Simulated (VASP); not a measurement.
Input of a VASP 6.6.1 run:

File INCAR:

```
  ALGO = Normal
  EDIFF = 1E-6
  ENCUT = 520
  GGA = PS
  ISIF = 2
  ISMEAR = -1
  LASPH = T
  LCHARG = T
  LELF = T
  LREAL = F
  LVHAR = T
  LWAVE = F
  NBANDS = 18
  NELM = 100
  PREC = Accurate
  SIGMA = 0.03
```

KPOINTS

```
k-points
0
Gamma
  18 18 18
```

POSCAR

```
Si2W
1.0
   -1.6060000000      1.6060000000      3.9794000000
    1.6060000000     -1.6060000000      3.9794000000
    1.6060000000      1.6060000000     -3.9794000000
Si W
2 1
Direct
    0.3330000000      0.3330000000      0.0000000000
    0.6670000000      0.6670000000      0.0000000000
    0.0000000000      0.0000000000      0.0000000000
```

Potentials or basis: VASP PAW PBE potentials, release 64 (Si, W_sv).

Launch:

```sh
$ cat potpaw_PBE.64/Si/POTCAR potpaw_PBE.64/W_sv/POTCAR > POTCAR
$ mpirun -np 1 vasp_std > vasp.out
```

Question: Estimate the band gap on the k mesh.

Answer: Zero (bands 11 and 12 overlap by 1.37 eV).

Question: What does it give for the pressure?

Answer: -5.6 GPa.

Question: Estimate the largest force.

Answer: 0.293 eV/Å.

Stress tensor (GPa, compression positive):
```
 -3.28   0.00   0.00
  0.00  -3.28   0.00
  0.00   0.00 -10.11
```

Caveat: the cell differs from its parent crystal (zz strain of +1 %); the stress differs along the axes, from -10 to -3 GPa; the PAW data sets were made with another functional, which shifts forces and pressure a little; spin-orbit coupling is left out, which moves the levels of the heavy elements.

The PBEsol single point behind this (3 atoms in its input) took 13 min (wall time) on one MPI rank of Intel Xeon 8259CL. The host was shared, so the time is rough.
